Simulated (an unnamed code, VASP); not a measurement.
## Two plane-wave programs on Al3P2

File INCAR:

```
PREC = Accurate
ENCUT = 600
EDIFF = 1E-7
ISMEAR = 0
SIGMA = 0.1
LREAL = F
LASPH = T
NELM = 80
ALGO = Normal
ISIF = 3
LWAVE = F
LCHARG = F
GGA = PE
IBRION = 2
NSW = 90
EDIFFG = -0.04
```

File KPOINTS:

```
Automatic mesh
0
Gamma
  4 4 4
```

File POSCAR:

```
Al3P2
1.0
    3.7724000400      0.0000000000      0.0000000000
    0.0000000000      3.7724000400      0.0000000000
    0.0000000000      0.0000000000      5.5562881900
Al P
3 2
Direct
    0.5000000000      0.0000000000      0.9934612500
    0.0000000000      0.5000000000      0.9934612500
    0.0000000000      0.0000000000      0.2721384500
    0.0000000000      0.0000000000      0.7211286400
    0.5000000000      0.5000000000      0.2898103300
```

Input for the unnamed code:

```yaml
crystal:
  lattice:
    - [3.77240004, 0.0, 0.0]
    - [0.0, 3.77240004, 0.0]
    - [0.0, 0.0, 5.55628819]
  atoms:
    - { symbol: Al, position: [0.5, 0.0, 0.99346125] }
    - { symbol: Al, position: [0.0, 0.5, 0.99346125] }
    - { symbol: Al, position: [0.0, 0.0, 0.27213845] }
    - { symbol: P, position: [0.0, 0.0, 0.72112864] }
    - { symbol: P, position: [0.5, 0.5, 0.28981033] }
basis:
  ecutwfc: 420
kpoints:
  mp_grid: { grid: [4, 4, 4] }
hamiltonian:
  xc: pbe
scf:
  occupations: { method: gaussian, width: 0.1 }
  lower_state_search: "off"
output:
  forces: true
  stress: true
  eigenvalues: true
relax:
  adjacent_minimum: "off"
  f_tol: 0.04
  max_steps: 70
  cell: { stress_tol: 0.4 }
```

Change from the starting cell: species swapped into the Cu3Te2 type (P4mm, No. 99).

Alike in both runs: task relaxation of cell and atoms; functional PBE; k mesh 4 × 4 × 4; occupations gaussian, width 0.1 eV; no spin polarisation.

|  | VASP | unnamed code |
| --- | --- | --- |
| version | VASP 6.6.1 | unnamed code |
| potentials or method | VASP PAW PBE potentials, release 64 (Al, P), cutoff 600 eV | scalar-relativistic, plane waves, PAW |
| valence electrons in the cell | 19 | 19 |

|  | VASP | unnamed code | unnamed code less VASP |
| --- | --- | --- | --- |
| gap on the k mesh at the Fermi level, each at its own relaxed structure (eV) | none | none | - |
| relaxed volume (Å³/atom) | 19.84 | 19.64 | -0.197 |
| relaxed cell length with the largest relative difference (Å) | 6.009 | 5.985 | -0.0237 |

A gap of «none» marks a metal or a gap that the smearing closes.

The k mesh is coarse, so the values compare programs but aren't converged. Noted on VASP's run: the volume moved by over 15 %.

Run times:

|  | unnamed code | VASP |
| --- | --- | --- |
| wall time | 17 s | not given |
| run on | 1 thread | 1 core |
| processor | Intel Xeon Platinum 8488C (Sapphire Rapids) | Intel Xeon 8259CL |
| launch command | `dft run input.yaml --threads 1 --pin off --max-ram 2560MiB --backend cpu --events-out ev --progress --plain --runs-dir out` | `mpirun -np 1 vasp_std > vasp.out` |

Each time is that of a single run on a host shared with other jobs, which can slow it. The unnamed code's time covers its whole relaxation, of 7 steps. The unnamed code was a development build. These times show the scale of the cost.
